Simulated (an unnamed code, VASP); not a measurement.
# TiGa3 in VASP and in the unnamed code

```xyz
4
Lattice="-1.8945 1.8945 4.4107 1.8945 -1.8945 4.4107 1.8945 1.8945 -4.4107" Properties=species:S:1:pos:R:3 pbc="T T T"
Ti    0.0000    0.0000    0.0000
Ga    0.0000    0.0000    4.4107
Ga    0.0000    1.8945    2.2053
Ga    1.8945    0.0000    2.2053
```

Change from the starting cell: zz strain of +1 %, crystal datasets.

Alike in both runs: task electric field gradients; functional PBEsol; k mesh 14 × 14 × 14; occupations fermi-dirac, width 0.05 eV; no spin polarisation.

|  | VASP | unnamed code |
| --- | --- | --- |
| version | VASP 6.6.1 | unnamed code |
| potentials or method | VASP PAW PBE potentials, release 64 (Ti_sv, Ga_d), cutoff 520 eV | all-electron PAW with datasets made for the crystal, scalar-relativistic |

```csv
,VASP,unnamed code,unnamed code less VASP
pressure (GPa),-3.9,-4.0,-0.10
"traceless stress, the component that is largest in VASP (GPa)",-0.20,-0.19,+0.015
size of Vzz on the site where it differs most (V/Å²),93.2,98.6,+5.43
```

VASP's potentials were made for PBE, not for PBEsol. The unnamed code ran all-electron here, and VASP with PAW potentials.

Time and hardware:

- unnamed code: 28 s of wall time on 1 thread of an AMD EPYC 9R45 (Zen 5), started by `dft run input.yaml --threads 1 --pin off --max-ram 4096MiB --backend cpu --events-out ev --progress --plain --runs-dir out`.

Each time is that of a single run on a shared host, so it is rough. A time includes anything else that the run computed. The unnamed code was a development build.
